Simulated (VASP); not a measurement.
# NdZrS2 (Cmcm) in VASP: single point with PBE

Aim: the single point of NdZrS2 with PBE.

Program: VASP 6.6.1. These are calculated values, not measurements. Logs are shortened: lines on timing, memory, paths and dates and some standing lists are left out, and cuts for length are marked.

### 1 The cell of the first run

It takes space group Cmcm (No. 63, orthorhombic). The conventional cell has a = 3.476 Å, b = 13.141 Å, c = 6.940 Å, α = 90.00°, β = 90.00°, γ = 90.00°. Nd (site symmetry m2m) has 8 S at 2.95 to 3.05 Å and 3 Zr at 3.37 to 3.65 Å and 4 Nd at 3.48 to 3.52 Å within 3.9 Å. Within 3.5 Å of Zr (site symmetry m2m) lie 6 S at 2.64 to 2.71 Å and 1 Nd at 3.37 Å and 2 Zr at 3.48 Å. Within 3.5 Å of S (site symmetry m) lie 3 Zr at 2.64 to 2.71 Å and 4 Nd at 2.95 to 3.05 Å and 4 S at 3.08 to 3.48 Å.

The cell was generated, and may not be a known phase.

### 2 Single point, PBE

The input, INCAR:

```
ALGO = Normal
EDIFF = 1E-6
ENCUT = 500
GGA = PE
GGA_COMPAT = F
ISIF = 2
ISMEAR = 0
LASPH = T
LCHARG = F
LMAXMIX = 6
LREAL = F
LWAVE = F
NBANDS = 45
NELM = 200
PREC = Accurate
SIGMA = 0.2
```

The input, KPOINTS:

```
k-points
0
Gamma
  4 4 2
```

The input, POSCAR:

```
NdZrS2
1.0
    1.7381918757     -6.5705213802      0.0000000000
    1.7381918757      6.5705213802      0.0000000000
    0.0000000000      0.0000000000      6.9400691717
Nd Zr S
2 2 4
Direct
    0.4784007510      0.5215992490      0.7500000000
    0.5215992490      0.4784007510      0.2500000000
    0.7345538178      0.2654461822      0.7500000000
    0.2654461822      0.7345538178      0.2500000000
    0.1282405926      0.8717594074      0.5277773448
    0.8717594074      0.1282405926      0.0277773448
    0.8717594074      0.1282405926      0.4722226552
    0.1282405926      0.8717594074      0.9722226552
```

Potentials or basis: VASP PAW PBE potentials, release 64 (Nd_3, Zr_sv, S), 4f in core.

On the command line:

```bash
cat potpaw_PBE.64/Nd_3/POTCAR potpaw_PBE.64/Zr_sv/POTCAR potpaw_PBE.64/S/POTCAR > POTCAR
mpirun -np 1 vasp_std > vasp.out
```

OUTCAR:

```text
EDIFF = 1E-6
   ENCUT = 500
   GGA = PE
   ISIF = 2
   ISMEAR = 0
   LASPH = T
   LREAL = F
   NELM = 200
   PREC = Accurate

 ion  position               nearest neighbor table
   1  0.478  0.522  0.750-   6 2.95   7 2.95   6 2.95   7 2.95   5 3.05   8 3.05   5 3.05   8 3.05
                             3 3.37   2 3.52   2 3.52   3 3.65   3 3.65
   2  0.522  0.478  0.250-   5 2.95   8 2.95   5 2.95   8 2.95   6 3.05   7 3.05   6 3.05   7 3.05
                             4 3.37   1 3.52   1 3.52   4 3.65   4 3.65
   3  0.735  0.265  0.750-   6 2.64   7 2.64   5 2.71   8 2.71   5 2.71   8 2.71   1 3.37   1 3.65
                             1 3.65
   4  0.265  0.735  0.250-   5 2.64   8 2.64   6 2.71   7 2.71   6 2.71   7 2.71   2 3.37   2 3.65
                             2 3.65
   5  0.128  0.872  0.528-   4 2.64   3 2.71   3 2.71   2 2.95   2 2.95   1 3.05   1 3.05
   6  0.872  0.128  0.028-   3 2.64   4 2.71   4 2.71   1 2.95   1 2.95   2 3.05   2 3.05
   7  0.872  0.128  0.472-   3 2.64   4 2.71   4 2.71   1 2.95   1 2.95   2 3.05   2 3.05
   8  0.128  0.872  0.972-   4 2.64   3 2.71   3 2.71   2 2.95   2 2.95   1 3.05   1 3.05

  LATTYP: Found a base centered orthorhombic cell.
 ALAT       =     3.4763837514
 B/A-ratio  =     3.7800898002
 C/A-ratio  =     1.9963472585

  Lattice vectors:

 A1 = (   1.7381918757,  -6.5705213802,   0.0000000000)
 A2 = (   1.7381918757,   6.5705213802,   0.0000000000)
 A3 = (   0.0000000000,   0.0000000000,   6.9400691717)

Analysis of symmetry for initial positions (statically):
=====================================================================
 Subroutine PRICEL returns:
 Original cell was already a primitive cell.

 Routine SETGRP: Setting up the symmetry group for a
 base centered orthorhombic supercell.

 Subroutine GETGRP returns: Found  8 space group operations
 (whereof  4 operations were pure point group operations)
 out of a pool of  8 trial point group operations.

The static configuration has the point symmetry C_2h.
 The point group associated with its full space group is D_2h.

Analysis of symmetry for dynamics (positions and initial velocities):
=====================================================================
 Subroutine PRICEL returns:
 Original cell was already a primitive cell.

 Routine SETGRP: Setting up the symmetry group for a
 base centered orthorhombic supercell.

 Subroutine GETGRP returns: Found  8 space group operations
 (whereof  4 operations were pure point group operations)
 out of a pool of  8 trial point group operations.

The dynamic configuration has the point symmetry C_2h.
 The point group associated with its full space group is D_2h.

 Subroutine INISYM returns: Found  8 space group operations
 (whereof  4 operations are pure point group operations),
 and found     1 'primitive' translations

----------------------------------------------------------------------------------------

                                     Primitive cell

  volume of cell :     158.5227

  direct lattice vectors                    reciprocal lattice vectors
     1.738191876 -6.570521380  0.000000000     0.287655239 -0.076097462  0.000000000
     1.738191876  6.570521380  0.000000000     0.287655239  0.076097462  0.000000000
     0.000000000  0.000000000  6.940069172     0.000000000  0.000000000  0.144090783

  length of vectors
     6.796547815  6.796547815  6.940069172     0.297550601  0.297550601  0.144090783

  position of ions in fractional coordinates (direct lattice)
     0.478400751  0.521599249  0.750000000
     0.521599249  0.478400751  0.250000000
     0.734553818  0.265446182  0.750000000
     0.265446182  0.734553818  0.250000000
     0.128240593  0.871759407  0.527777345
     0.871759407  0.128240593  0.027777345
     0.871759407  0.128240593  0.472222655
     0.128240593  0.871759407  0.972222655

  ion indices of the primitive-cell ions
   primitive index   ion index
                 1           1
                 2           2
                 3           3
                 4           4
                 5           5
                 6           6
                 7           7
                 8           8

----------------------------------------------------------------------------------------

 KPOINTS: k-points

Automatic generation of k-mesh.
 Grid dimensions read from file:
 generate k-points for:    4    4    2

 Generating k-lattice:

  Cartesian coordinates                     Fractional coordinates (reciprocal lattice)
     0.071913810 -0.019024365  0.000000000     0.250000000  0.000000000  0.000000000
     0.071913810  0.019024365  0.000000000     0.000000000  0.250000000  0.000000000
     0.000000000  0.000000000  0.072045391     0.000000000  0.000000000  0.500000000

  Length of vectors
     0.074387650  0.074387650  0.072045391

  Shift w.r.t. Gamma in fractional coordinates (k-lattice)
     0.000000000  0.000000000  0.000000000

 Subroutine IBZKPT returns following result:
 ===========================================

 Found     14 irreducible k-points:

 Following reciprocal coordinates:
            Coordinates               Weight
  0.000000  0.000000  0.000000      1.000000
  0.250000  0.000000  0.000000      4.000000
  0.500000  0.000000  0.000000      2.000000
  0.250000  0.250000  0.000000      2.000000
  0.500000  0.250000  0.000000      4.000000
 -0.250000  0.250000  0.000000      2.000000
  0.500000  0.500000  0.000000      1.000000
  0.000000  0.000000  0.500000      1.000000
  0.250000  0.000000  0.500000      4.000000
  0.500000  0.000000  0.500000      2.000000
  0.250000  0.250000  0.500000      2.000000
  0.500000  0.250000  0.500000      4.000000
 -0.250000  0.250000  0.500000      2.000000
  0.500000  0.500000  0.500000      1.000000
   k-points           NKPTS =     14   k-points in BZ     NKDIM =     14   number of bands    NBANDS=     45
   number of dos      NEDOS =    301   number of ions     NIONS =      8
   total plane-waves  NPLWV = 135000
   dimension x,y,z NGX =    50 NGY =   50 NGZ =   54
   dimension x,y,z NGXF=   100 NGYF=  100 NGZF=  108
   ions per type =               2   2   4
   NGX,Y,Z   is equivalent  to a cutoff of  12.23, 12.23, 12.94 a.u.
   NGXF,Y,Z  is equivalent  to a cutoff of  24.46, 24.46, 25.87 a.u.
 SYSTEM =  unknown system
   PREC   = accura    normal or accurate (medium, high low for compatibility)
   ISTART =      0    job   : 0-new  1-cont  2-samecut
   ICHARG =      2    charge: 1-file 2-atom 10-const
   ISPIN  =      1    spin polarized calculation?
   LNONCOLLINEAR =      F non collinear calculations
   LSORBIT =      F    spin-orbit coupling
   LASPH  =      T    aspherical Exc in radial PAW
   ENCUT  =  500.0 eV  36.75 Ry    6.06 a.u.  12.39 12.39 12.65*2*pi/ulx,y,z
   NELM   =    200;   NELMIN=  2; NELMDL= -5     # of ELM steps
   EDIFF  = 0.1E-05   stopping-criterion for ELM
   LREAL  =      F    real-space projection
   EDIFFG = 0.1E-04   stopping-criterion for IOM
   NSW    =      0    number of steps for IOM
   IBRION =     -1    ionic relax: 0-MD 1-quasi-New 2-CG
   NFREE  =      0    steps in history (QN), initial steepest desc. (CG)
   ISIF   =      2    stress and relaxation
   ISYM   =      2    0-nonsym 1-usesym 2-fastsym
   POTIM  = 0.5000    time-step for ionic-motion
   TEBEG  =    0.0;   TEEND  =   0.0 temperature during run
   PSTRESS=    0.0 pullay stress
   NELECT =      70.0000    total number of electrons
   NUPDOWN=      -1.0000    fix difference up-down
   EMIN   =  10.00;   EMAX   =-10.00  energy-range for DOS
   EFERMI =   0.00;   METHOD = LEGACY
   ISMEAR =     0;   SIGMA  =   0.20  broadening in eV -4-tet -1-fermi 0-gaus
   EFERMI_NEDOS =   21; number of points for ismear=-14 and -15
   IALGO  =     38    algorithm
   IMIX   =      4    mixing-type and parameters
     AMIX     =   0.40;   BMIX     =  1.00
     AMIX_MAG =   1.60;   BMIX_MAG =  1.00
  volume/ion in A,a.u.               =      19.82       133.72
  Fermi-wavevector in a.u.,A,eV,Ry     =   1.246648  2.355823 21.145228  1.554130
  Thomas-Fermi vector in A             =   2.380816
   LORBIT       =      0    0 simple, 1 ext, 2 COOP (PROOUT), +10 PAW based schemes
   GGA     = PE    functional components
   LHFCALC =     F    Hartree Fock is set to
   AEXX    =    0.0000 exact exchange contribution
   IVDW    =     0    specifies the selected vdW correction
   LEPSILON=     F    determine dielectric tensor
   LRPA    =     F    only Hartree local field effects (RPA)
 non-spin polarized calculation
 Gauss-broadening in eV      SIGMA  =   0.20
  energy-cutoff  :      500.00
  volume of cell :      158.52
 maximum number of plane-waves:      4056
 NGX is ok and might be reduce to    50
   NGX = 25   NGY = 25   NGZ = 25

 number of electron      69.9999997 magnetization

 Free energy of the ion-electron system (eV)
  ---------------------------------------------------
  ext. energy  EPLUGINS =         0.00000000
  ---------------------------------------------------
  free energy    TOTEN  =       -55.53844681 eV

  energy without entropy =      -55.47606213  energy(sigma->0) =      -55.50725447

 E-fermi :   8.3885     XC(G=0): -11.0566

 val. band max:        8.3123562755   @ k =   0.0000   0.0000   0.0000
 cond. band min:       8.4706524698   @ k =   0.5000   0.2500   0.0000
 fundamental gap:      0.1582961943
 Fermi energy:         8.3884921152

 k-point     1 :       0.0000    0.0000    0.0000
  band No.  band energies     occupation
      1     -41.4199      2.00000
      2     -41.4114      2.00000
      3     -29.9107      2.00000
      4     -29.8354      2.00000
      5     -19.6903      2.00000
      6     -19.5290      2.00000
[... 37 lines left out ...]
     44      10.6162      0.00000
     45      10.7840      0.00000

 k-point     2 :       0.2500    0.0000    0.0000
  band No.  band energies     occupation
      1     -41.4099      2.00000
      2     -41.4039      2.00000
      3     -29.8683      2.00000
      4     -29.7951      2.00000
      5     -19.6484      2.00000
      6     -19.5342      2.00000
[... 37 lines left out ...]
     44      10.9803      0.00000
     45      11.1240      0.00000

 k-point     3 :       0.5000    0.0000    0.0000
  band No.  band energies     occupation
      1     -41.3981      2.00000
      2     -41.3981      2.00000
      3     -29.8253      2.00000
      4     -29.7544      2.00000
      5     -19.5728      2.00000
      6     -19.5728      2.00000
[... 37 lines left out ...]
     44      11.5606      0.00000
     45      11.6387      0.00000

 k-point     4 :       0.2500    0.2500    0.0000
  band No.  band energies     occupation
      1     -41.3981      2.00000
      2     -41.3981      2.00000
      3     -29.8253      2.00000
      4     -29.7544      2.00000
      5     -19.5729      2.00000
      6     -19.5728      2.00000
[... 421 lines left out ...]
     44      10.4324      0.00000
     45      11.4129      0.00000

 k-point    13 :      -0.2500    0.2500    0.5000
  band No.  band energies     occupation
      1     -41.4156      2.00000
      2     -41.4156      2.00000
      3     -29.8735      2.00000
      4     -29.8735      2.00000
      5     -19.6111      2.00000
      6     -19.6111      2.00000
[... 37 lines left out ...]
     44      10.3437      0.00000
     45      11.2198      0.00000

 k-point    14 :       0.5000    0.5000    0.5000
  band No.  band energies     occupation
      1     -41.4156      2.00000
      2     -41.4156      2.00000
      3     -29.8737      2.00000
      4     -29.8737      2.00000
      5     -19.6110      2.00000
      6     -19.6110      2.00000
[... 37 lines left out ...]
     44      10.3923      0.00000
     45      10.8864      0.00000

------------------------ aborting loop because EDIFF is reached ----------------------------------------

  FORCE on cell =-STRESS in cart. coord.  units (eV):
  Direction    XX          YY          ZZ          XY          YZ          ZX
  --------------------------------------------------------------------------------------
  -------------------------------------------------------------------------------------
  Total        0.0300789      0.6191874      0.1278563      0.0000000      0.0000000      0.0000000
  in kB        0.3040051      6.2580837      1.2922344      0.0000000      0.0000000      0.0000000
  external PRESSURE =       2.6181077 kB  Pullay stress =       0.0000000 kB

 VOLUME and BASIS-vectors are now :
 -----------------------------------------------------------------------------
  energy-cutoff  :      500.00
  volume of cell :      158.52
      direct lattice vectors                 reciprocal lattice vectors
     1.738191876 -6.570521380  0.000000000     0.287655239 -0.076097462  0.000000000
     1.738191876  6.570521380  0.000000000     0.287655239  0.076097462  0.000000000
     0.000000000  0.000000000  6.940069172     0.000000000  0.000000000  0.144090783

 POSITION                                       TOTAL-FORCE (eV/Angst)
 -----------------------------------------------------------------------------------
      1.73819      0.28384      5.20505         0.000000     -0.022361     -0.000000
      1.73819     -0.28384      1.73502         0.000000      0.022361     -0.000000
      1.73819     -3.08228      5.20505         0.000000     -0.000902     -0.000000
      1.73819      3.08228      1.73502         0.000000      0.000902     -0.000000
      1.73819      4.88531      3.66281         0.000000      0.013433     -0.008993
      1.73819     -4.88531      0.19278         0.000000     -0.013433     -0.008993
      1.73819     -4.88531      3.27726         0.000000     -0.013433      0.008993
      1.73819      4.88531      6.74729         0.000000      0.013433      0.008993
 -----------------------------------------------------------------------------------
    total drift:                                0.000000     -0.000000      0.000000

  FREE ENERGIE OF THE ION-ELECTRON SYSTEM (eV)
  ---------------------------------------------------
  free  energy   TOTEN  =       -55.5384468126 eV

  energy  without entropy=      -55.4760621250  energy(sigma->0) =      -55.50725447
```

Run time: 93 s. Hardware: 1 thread of Intel Xeon 6975P-C (Granite Rapids), shared host; peak memory 0.39 GiB.

What came out:

```yaml
Free_energy: -55.5384 eV
Pressure: 0.3 GPa
Largest_force: 0.022 eV/Å
Band_gap_on_the_k_mesh: zero (bands 35 and 36 overlap by 1.03 eV)
```

Forces on the atoms (eV/Å):
```
Nd   0.000 -0.022  0.000
Nd   0.000  0.022  0.000
Zr   0.000 -0.001  0.000
Zr   0.000  0.001  0.000
S    0.000  0.013 -0.009
S    0.000 -0.013 -0.009
S    0.000 -0.013  0.009
S    0.000  0.013  0.009
```

Caveat: the k points lie up to 0.47 Å⁻¹ apart, too coarse for converged energies and pressures of a metal; spin-orbit coupling is left out, which moves the levels of the heavy elements; the 4f electrons are frozen in the core, so they carry no moment and show no levels; the run has no spin polarisation.

The gap in the log of VASP goes by the Fermi energy; the results here count the filled bands.